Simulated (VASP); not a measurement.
P: relaxation of cell and atoms with PBEsol+D4

P:

```xyz
1
Lattice="-1.1961 1.1961 1.1961 1.1961 -1.1961 1.1961 1.1961 1.1961 -1.1961" Properties=species:S:1:pos:R:3 pbc="T T T"
P     0.0000    0.0000    0.0000
```

This isn't the form of P at room conditions, which is orthorhombic.

```
Program                : VASP 6.6.1
Task                   : relaxation of cell and atoms
Functional             : PBEsol
Dispersion             : D4
Potentials or basis    : VASP PAW PBE potentials, release 64 (P)
Cutoff                 : 500 eV
k mesh                 : 24 × 24 × 24
Occupations            : gaussian, width 0.1 eV
Spin                   : no spin polarisation
Target pressure        : 400 GPa
Dipole correction      : no
Further INCAR settings : ALGO = Normal; EDIFF = 1e-07; IBRION = 2; EDIFFG = -0.004; NSW = 70; ISIF = 3
```

```
Relaxed volume                                             : 6.29 Å³/atom
Relaxed cell                                               : a = 2.014 Å, b = 2.014 Å, c = 2.014 Å, α = 109.47°, β = 109.47°, γ = 109.47°
Space group after relaxing (to 0.1 Å)                      : Im-3m (No. 229)
Energy change on relaxing (the run minimises the enthalpy) : +1197.0 meV/atom
Ionic steps                                                : 5
Pressure after relaxing                                    : 400.1 GPa
Band gap on the k mesh                                     : zero (an odd number of electrons rules out a gap without spin polarisation)
Dispersion energy per atom                                 : -0.583 eV
```

Step by step:
| step | energy change (eV) | largest force (eV/Å) | pressure (GPa) | volume (Å³) |
| --- | --- | --- | --- | --- |
| 1 | 0.0000 | 0.0000 | 298.89 | 6.84 |
| 2 | 20.5595 | 0.0000 | 2492.34 | 3.40 |
| 3 | 0.8614 | 0.0000 | 371.26 | 6.43 |
| 4 | 1.0832 | 0.0000 | 390.25 | 6.34 |
| 5 | 1.1970 | 0.0000 | 400.07 | 6.29 |

Final structure:
```xyz
1
Lattice="-1.1630 1.1630 1.1630 1.1630 -1.1630 1.1630 1.1630 1.1630 -1.1630" Properties=species:S:1:pos:R:3 pbc="T T T"
P     0.0000    0.0000    0.0000
```

Levels at points of the mesh, in eV from the Fermi level:
| k point | band 1 | band 2 | band 3 | band 4 | band 5 | band 6 |
| --- | --- | --- | --- | --- | --- | --- |
| (0.00, 0.00, 0.00) | -27.96 | 14.94 | 14.94 | 14.94 | 20.24 | 20.24 |
| (0.50, 0.00, 0.00) | -16.23 | -14.18 | 5.93 | 7.47 | 10.88 | 14.11 |
| (0.50, 0.50, 0.50) | -4.54 | -4.54 | -4.54 | -3.47 | -3.47 | 6.77 |

Run time: 56 s on 1 thread of Intel Xeon 8481C, with other jobs on the host, peak memory 0.12 GiB.

Caveat: the cell is relaxed towards a set pressure, so the run minimises the enthalpy, not the energy; the PAW data sets were made with another functional, which shifts forces and pressure a little; an odd number of electrons without spin polarisation forces a metal; a magnetic or distorted state may lie lower.
